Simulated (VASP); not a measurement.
Wanted: the native input for a VASP 6.6.1 run.

```
Task                   : single point
Functional             : PBE
Potentials or basis    : VASP PAW PBE potentials, release 64 (Co)
Cutoff                 : 520 eV
k mesh                 : 7 × 7 × 7
Occupations            : fermi-dirac, width 0.1 eV
Spin                   : no spin polarisation
Dipole correction      : no
Further INCAR settings : ALGO = Normal; EDIFF = 1e-06; NBANDS = 10
```

The structure of Co lies in POSCAR:

```
Co
1.0
    2.2848713209      0.0000000000      0.0000000000
    0.0000000000      2.2848713209      0.0000000000
    0.0000000000      0.0000000000      2.2848713209
Co
1
Direct
    0.0000000000      0.0000000000      0.0000000000
```

This isn't the form of Co at room conditions, which is hcp.

The input as run:

INCAR

```
SYSTEM = Co
PREC = Accurate
ENCUT = 520
EDIFF = 1E-6
ISMEAR = -1
SIGMA = 0.1
LREAL = .False.
LASPH = .True.
NELM = 100
ALGO = Normal
ISIF = 2
LWAVE = .False.
LCHARG = .False.
GGA = PE
NBANDS = 10
```

KPOINTS

```
regular mesh
0
Gamma
  7 7 7
  0 0 0
```

Potentials or basis: VASP PAW PBE potentials, release 64 (Co).

Launch:

```bash
$ cat potpaw_PBE.64/Co/POTCAR > POTCAR
$ mpirun -np 1 vasp_std > vasp.out
```

Results of the run:

The pressure is -0.7 GPa and the band gap on the k mesh is zero (an odd number of electrons rules out a gap without spin polarisation).

Caveat: the k points lie up to 0.39 Å⁻¹ apart, too coarse for converged energies and pressures of a metal; the run has no spin polarisation.

It took 6.6 s on 1 thread of Intel Xeon 8259CL, on a shared host, peak memory 0.12 GiB.
